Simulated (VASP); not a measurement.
Ge: relaxation of the atoms with LDA

The system is Ge.

```xyz
2
Lattice="-0.0300 2.8090 2.8090 2.8090 -0.0300 2.8090 2.8090 2.8090 -0.0300" Properties=species:S:1:pos:R:3 pbc="T T T"
Ge    0.0000    0.0000    0.0000
Ge    1.3970    1.3970    1.3970
```

This cell differs from its parent crystal: strained cell.

| Quantity | Value |
| --- | --- |
| Program | VASP 6.6.1 |
| Task | relaxation of the atoms |
| Functional | LDA |
| Potentials or basis | VASP PAW LDA potentials, release 64 (Ge_d) |
| Cutoff | 520 eV |
| k mesh | 12 × 12 × 12 |
| Occupations | gaussian, width 0.1 eV |
| Spin | no spin polarisation |
| Dipole correction | no |
| Further INCAR settings | ALGO = Normal; EDIFF = 1e-06; IBRION = 2; EDIFFG = -0.002; NSW = 60 |

- Energy gained by relaxing: 0.6 meV/atom
- Ionic steps: 3
- Pressure after relaxing: -0.8 GPa
- Band gap on the k mesh: zero (bands 14 and 15 overlap by 0.04 eV)

Stress tensor (GPa, compression positive):
```
-0.82  0.60  0.60
 0.60 -0.82  0.60
 0.60  0.60 -0.82
```

The path:
```
step  energy change (eV)  largest force (eV/Å)  pressure (GPa)
   1              0.0000                0.1638           -0.82
   2             -0.0012                0.0117           -0.86
   3             -0.0012                0.0015           -0.82
```

Final structure:
```xyz
2
Lattice="-0.0300 2.8090 2.8090 2.8090 -0.0300 2.8090 2.8090 2.8090 -0.0300" Properties=species:S:1:pos:R:3 pbc="T T T"
Ge    5.5837    5.5837    5.5837
Ge    1.4012    1.4012    1.4012
```

Levels at points of the mesh, in eV from the Fermi level:
```csv
k point,band 11,band 12,band 13,band 14,band 15,band 16,band 17,band 18
"(0.00, 0.00, 0.00)",-12.83,-0.09,-0.03,-0.03,0.11,2.50,2.50,2.66
"(0.50, 0.00, 0.00)",-10.75,-7.65,-1.40,-1.33,0.15,3.73,3.79,7.02
"(0.50, 0.50, 0.00)",-8.95,-8.90,-3.14,-3.01,0.59,0.76,9.41,9.50
"(0.50, 0.50, 0.50)",-10.65,-7.62,-1.48,-1.48,-0.07,3.67,3.67,6.89
```

Wall time 4.2 min on 1 thread of AMD EPYC (Zen 3), with other jobs on the host, peak memory 0.21 GiB.

Caveat: the cell differs from its parent crystal (strained cell); semilocal functionals underestimate gaps, and a narrow one can read as zero.
